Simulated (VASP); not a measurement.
Set up this calculation in VASP 6.6.1, as the native input.

```yaml
Task: single point
Functional: PBE
Potentials_or_basis: VASP PAW PBE potentials, release 64 (Si, La, C)
Cutoff: 520 eV
k_mesh: 1 × 1 × 1
Occupations: fermi-dirac, width 0.01 eV
Spin: collinear spin
Fixed_moment: 1 μB
Dipole_correction: no
Further_INCAR_settings: LREAL = Auto; ALGO = Normal; EDIFF = 1e-06; NBANDS = 90
```

The structure of LaSi15C15 (a cell with a defect) lies in POSCAR:

```
LaSi15C15
1.0
    6.1879230300      0.0000000600      0.0000000000
   -3.0939615600      5.3588985100      0.0000000000
    0.0000000000      0.0000000000     10.1287833600
Si La C
15 1 15
Direct
    0.3220289809      0.1720601685      0.9364483041
   -0.0101817626     -0.0134410083      0.7012923218
   -0.0120347267      0.0017298332      0.1828871182
    0.3265875022      0.6683102831      0.9395905374
    0.1641192824      0.7889705286      0.4355282212
    0.0036323646      0.4934504721      0.6944811386
   -0.0054583789      0.4915293685      0.1861346949
    0.8207234858      0.1636761639      0.9407677765
    0.7052843397      0.3587365863      0.4349903481
    0.4943177972      0.0012761896      0.6884558344
    0.4843413493      0.0047405210      0.1852457431
    0.8284555850      0.6636266658      0.9416296766
    0.6756694963      0.8748120441      0.4194591639
    0.5271269196      0.5225956347      0.6927448984
    0.4892321539      0.5019270221      0.1826151211
    0.2308715188      0.2853707685      0.4660082887
    0.3321940630      0.1780979763      0.7429129178
    0.1623965644      0.3271952225      0.2222675636
   -0.0119714674     -0.0050988089     -0.0039969262
    0.3390065547      0.6702369849      0.7486606960
    0.1501350288      0.8248790274      0.2512514000
    0.0062600907      0.4861314307      0.5117353996
   -0.0075448220      0.4981908121     -0.0008963564
    0.8233878995      0.1572895902      0.7524710253
    0.6613177321      0.3376419533      0.2494091255
    0.4851353037      0.0208544668      0.4992365638
    0.4837197255      0.0038405226     -0.0036811924
    0.8453098765      0.6602252203      0.7591906872
    0.6507363165      0.8407151120      0.2335633922
    0.6394778983      0.6033633508      0.4979300890
    0.4965942654      0.5044581391     -0.0046297762
```

These files were run (other wordings do the same):

INCAR

```
PREC     = Accurate       # precision mode
ENCUT    = 520            # plane-wave cutoff, eV
EDIFF    = 1E-6           # SCF threshold, eV
ISMEAR   = -1             # smearing method
SIGMA    = 0.01           # smearing width, eV
LREAL    = Auto         
LASPH    = T              # aspherical terms in the spheres
NELM     = 200            # most SCF steps
ALGO     = Normal         # electronic algorithm
ISIF     = 2              # what is computed and relaxed
LWAVE    = F              # write WAVECAR
LCHARG   = T              # write CHGCAR
ISPIN    = 2              # spin polarisation
MAGMOM   = 0 0.01 0 0 0 0 0 0 0.02 0 0 0 0.06 0 0.01 0.05 0 0 0 0 0 0.01 0 0 0.04 0.02 0 0 0.02 0.09 0.01 # initial moments
LORBIT   = 11             # projections on sites
NUPDOWN  = 1.0            # fixed moment
LMAXMIX  = 6              # l up to which the mixer works
GGA      = PE             # functional
LELF     = T              # ELF
LVHAR    = T            
NBANDS   = 90             # bands
GGA_COMPAT= F
```

KPOINTS

```
Automatic mesh
0
Gamma
  1 1 1
```

Potentials or basis: VASP PAW PBE potentials, release 64 (Si, La, C).

Run with:

```console
$ cat potpaw_PBE.64/Si/POTCAR potpaw_PBE.64/La/POTCAR potpaw_PBE.64/C/POTCAR > POTCAR
$ mpirun -np 1 vasp_gam > vasp.out
```

It gave:

```json
{"Pressure": "10.9 GPa", "Largest force": "2.451 eV/Å", "Net moment": "1.00 μB per cell", "Site moments": "Si +0.00, +0.12, -0.00, +0.01, +0.04 (each value once); La +0.11; C +0.03, +0.00, -0.00, +0.01, +0.02 (each value once) μB", "Valence electrons inside the program's atomic spheres": "Si 1.65, 1.66, 1.67, 1.68, 1.64, 1.70, 1.63 (each value once); La 9.05; C 2.53, 2.62, 2.59, 2.57, 2.61, 2.55, 2.48, 2.64, 2.51 (each value once)"}
```

Caveat: the k points lie up to 1.17 Å⁻¹ apart, too coarse for converged energies, forces and pressures; the total moment is fixed, so each spin has its own Fermi level and the state may be an excited one.

It took 3.6 min on 1 thread of Intel Xeon 8481C (shared host), peak memory 0.58 GiB.
